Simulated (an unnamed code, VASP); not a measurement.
Rh: VASP beside the unnamed code

```
CELL_PARAMETERS angstrom
0.00000 1.79550 1.98450
1.79550 0.00000 1.98450
1.79550 1.79550 0.00000
ATOMIC_POSITIONS crystal
Rh 0.00000 0.00000 0.00000
```

Change from the starting cell: strain -0.050 along x and y, +0.050 along z, atoms carried along.

Alike in both runs: task single point; functional PBEsol; k mesh 28 × 28 × 28; occupations gaussian, width 0.15 eV; no spin polarisation.

```csv
,VASP,unnamed code
version,VASP 6.6.1,unnamed code
potentials or method,"VASP PAW PBE potentials, release 64 (Rh_pv)","scalar-relativistic, plane waves, PAW"
plane-wave cutoff (eV),520,420
valence electrons in the cell,15,17
```

```csv
,VASP,unnamed code,unnamed code less VASP
gap on the k mesh at the Fermi level (eV),none,none,-
pressure (GPa),20.2,20.3,+0.12
"traceless stress, the component that is largest in VASP (GPa)",-21.16,-21.20,-0.037
```

VASP's potentials were made for PBE, not for PBEsol. A gap of «none» marks a metal or a gap that the smearing closes. VASP's potentials hold 15 valence electrons a cell and the unnamed code's 17, so a difference there can come from the potentials and not from the codes.

Time and hardware:

- unnamed code: 6.9 s of wall time on 2 threads of an Arm Neoverse V2, started by `dft run input.yaml --threads 2 --pin off --max-ram 5120MiB --backend cpu --events-out ev --progress --plain --runs-dir out`.

Each time is that of a single run on a host shared with other jobs, which can slow it. A run may also have computed things that aren't shown. The unnamed code was a development build.
